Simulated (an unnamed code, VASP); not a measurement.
**HfNbF3 in VASP and in the unnamed code**

```
Hf Nb F
1.0
     4.49520    0.00000    0.00000
    -2.24760    3.89296    0.00000
     0.00000    0.00000    4.58505
Hf Nb F
1 1 3
Direct
  0.00000 0.00000 0.50000
  0.00000 0.00000 0.00000
  0.50000 0.00000 0.50000
  0.00000 0.50000 0.50000
  0.50000 0.50000 0.50000
```

Alike in both runs: task relaxation of cell and atoms; functional PBE; k mesh 6 × 6 × 4; occupations gaussian, width 0.1 eV; collinear spin.

|  | VASP | unnamed code |
| --- | --- | --- |
| version | VASP 6.6.1 | unnamed code |
| potentials or method | VASP PAW PBE potentials, release 64 (Hf_pv, Nb_sv, F) | scalar-relativistic, plane waves, PAW |
| plane-wave cutoff (eV) | 600 | 420 |
| valence electrons in the cell | 44 | 60 |

```tsv
	VASP	unnamed code	unnamed code less VASP
gap on the k mesh at the Fermi level, each at its own relaxed structure (eV)	none	none	-
net moment per atom (μB)	0.90	0.90	-0.002
size of the moment on the site where the two differ most (μB)	2.53	2.69	+0.164
relaxed volume (Å³/atom)	19.36	20.30	+0.938
relaxed length of the cell vector where the two differ most in proportion (Å)	5.856	6.078	+0.2223
```

Site moments also hang on the region over which each program counts them. A gap of «none» marks a metal or a gap that the smearing closes. VASP's potentials hold 44 valence electrons a cell and the unnamed code's 60, so a difference there can come from the potentials and not from the codes. The unnamed code's warnings: no starting moments.

Spin-orbit coupling is off throughout. Noted on VASP's run: the volume moved by over 15 %.

How long it took:

- unnamed code: 294 s of wall time on 1 thread of an Intel Xeon at 2.5 GHz (Skylake/Cascade Lake), started by `dft run input.yaml --threads 1 --pin off --max-ram 2560MiB --backend cpu --events-out ev --progress --plain --runs-dir out`.

Each time is that of a single run on a host shared with other jobs, which can slow it. The unnamed code's time covers its whole relaxation, of 14 steps. The unnamed code was a development build.
